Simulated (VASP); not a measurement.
The system is AlBAs2.

```xyz
4
Lattice="3.6904 0.0000 0.0000 0.0000 3.6904 0.0000 0.0000 0.0000 5.2190" Properties=species:S:1:pos:R:3 pbc="T T T"
Al    1.8452    1.8452    2.6095
B     0.0000    0.0000    0.0000
As    0.0000    1.8452    1.3048
As    1.8452    0.0000    3.9143
```

- Program: VASP 6.6.1
- Task: relaxation of cell and atoms
- Functional: PBE
- Potentials or basis: VASP PAW PBE potentials, release 64 (Al, B, As)
- Cutoff: 500 eV
- k mesh: 6 × 6 × 4
- Occupations: gaussian, width 0.1 eV
- Spin: no spin polarisation

At the start: pressure 8.6 GPa; volume 17.77 Å³/atom.

**Question.** Where does the relaxation end?

**Answer.** Over 7 steps the energy falls by 211.1 meV/atom and the volume is 18.52 Å³/atom (+4.2 %); space group P-4m2 (No. 115, to 0.1 Å) before and after.

Step by step:
| step | energy change (eV) | largest force (eV/Å) | pressure (GPa) | volume (Å³) |
| --- | --- | --- | --- | --- |
| 1 | 0.0000 | 3.8306 | 8.57 | 71.08 |
| 2 | -0.6527 | 0.0242 | -6.41 | 81.30 |
| 3 | -0.7047 | 0.7174 | -4.12 | 78.88 |
| 4 | -0.8284 | 0.0305 | -0.45 | 74.74 |
| 5 | -0.8303 | 0.1389 | 0.10 | 74.23 |
| 6 | -0.8424 | 0.0438 | 0.10 | 74.15 |
| 7 | -0.8444 | 0.0182 | 0.10 | 74.10 |

Final structure:
```
Al B As
1.0
     3.68619    0.00000    0.00000
     0.00000    3.68619    0.00000
     0.00000    0.00000    5.45314
Al B As
1 1 2
Direct
  0.50000 0.50000 0.50000
  0.00000 0.00000 0.00000
  0.00000 0.50000 0.21197
  0.50000 0.00000 0.78803
```

The PBE cell relaxation behind this (4 atoms in its input) took 94 s of wall time on one MPI rank of Intel Xeon (Emerald Rapids). Command: `mpirun -np 1 vasp_std > vasp.out`. The host was shared with other jobs.
